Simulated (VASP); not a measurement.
TiH, 2 atoms in the cell. It takes space group Fm-3m (No. 225, cubic). Conventional cell: a = 4.094 Å, b = 4.094 Å, c = 4.094 Å, α = 90.00°, β = 90.00°, γ = 90.00°. Ti (site symmetry m-3m) has 6 H at 2.05 Å within 2.7 Å. H (site symmetry m-3m) has 6 Ti at 2.05 Å within 2.7 Å. 

- Program: VASP 6.6.1
- Task: single point
- Functional: r2SCAN
- Dispersion: D3(BJ)
- Potentials or basis: VASP PAW PBE potentials, release 64 (Ti_sv, H)
- Cutoff: 550 eV
- k mesh: 9 × 9 × 9
- Occupations: methfessel-paxton, width 0.05 eV
- Spin: no spin polarisation
- Dipole correction: no
- Further INCAR settings: ALGO = Normal; EDIFF = 1e-06; NBANDS = 14

Potentials or basis: VASP PAW PBE potentials, release 64 (Ti_sv, H).

Command:

```bash
$ cat potpaw_PBE.64/Ti_sv/POTCAR potpaw_PBE.64/H/POTCAR > POTCAR
$ cp INCAR.step1 INCAR
$ mpirun -np 1 vasp_std > vasp.out
$ cp INCAR.step2 INCAR
$ mpirun -np 1 vasp_std > vasp.out
```

Hardware: 1 thread of Intel Xeon 8481C, on a shared host.

Task: How long does it take, and how much memory?

Result: Wall time 44 s on 1 thread of Intel Xeon 8481C, with other jobs on the host, peak memory 0.16 GiB. Counts: k points 35.
